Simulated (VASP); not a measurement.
A run of VASP 6.6.1 is set up as follows.

File INCAR:

```
SYSTEM = ZrNb2N4
PREC = Accurate
ENCUT = 600
EDIFF = 1E-7
ISMEAR = 0
SIGMA = 0.15
LREAL = .FALSE.
LASPH = .TRUE.
NELM = 120
ALGO = Normal
ISIF = 3
LWAVE = .FALSE.
LCHARG = .FALSE.
GGA = PE
IBRION = 2
NSW = 36
EDIFFG = -0.08
GGA_COMPAT = .FALSE.
NELMIN = 4
```

The input KPOINTS:

```
Automatic mesh
0
G
  5 5 1
  0 0 0
```

File POSCAR:

```
ZrNb2N4
1.0
    2.8880992900      0.0000000000      0.0000000000
   -1.4440496500      2.5011673500      0.0000000000
    0.0000000000      0.0000000000     11.5656264200
Zr Nb N
1 2 4
Direct
    0.0000000000      0.0000000000      0.5224463300
    0.0000000000      0.0000000000      0.7731968200
    0.6666666700      0.3333333300      0.2312133200
    0.0000000000      0.0000000000      0.3456200100
    0.6666666700      0.3333333300      0.6571411500
    0.6666666700      0.3333333300      0.8839270500
    0.0000000000      0.0000000000      0.1204553200
```

Potentials or basis: VASP PAW PBE potentials, release 64 (Zr_sv, Nb_sv, N).

Run with:

```bash
$ cat potpaw_PBE.64/Zr_sv/POTCAR potpaw_PBE.64/Nb_sv/POTCAR potpaw_PBE.64/N/POTCAR > POTCAR
$ mpirun -np 1 vasp_std > vasp.out
```

Estimate the space group after relaxing (to 0.1 Å).

P3m1 (No. 156).

Predict the band gap on the k mesh.

zero (bands 29 and 30 overlap by 0.06 eV).

Predict the relaxed volume.

13.36 Å³/atom.

What does it give for the relaxed cell?

a = 3.099 Å, b = 3.099 Å, c = 11.246 Å, α = 90.00°, β = 90.00°, γ = 120.00°.

Forces in eV/Å, atoms in the order of the input:
```
Zr   0.000  0.000 -0.023
Nb   0.000  0.000 -0.005
Nb   0.000  0.000  0.050
N    0.000  0.000 -0.026
N    0.000  0.000 -0.007
N    0.000  0.000 -0.029
N    0.000  0.000  0.040
```

Caveat: the k points lie up to 0.56 Å⁻¹ apart in the final cell; the relaxation stopped at a loose force limit of 0.08 eV/Å, so its end isn't a converged minimum.

The PBE cell relaxation behind this (7 atoms in its input) took 5.8 min on one MPI rank of Intel Xeon (Emerald Rapids). The host was shared, so the time is rough.
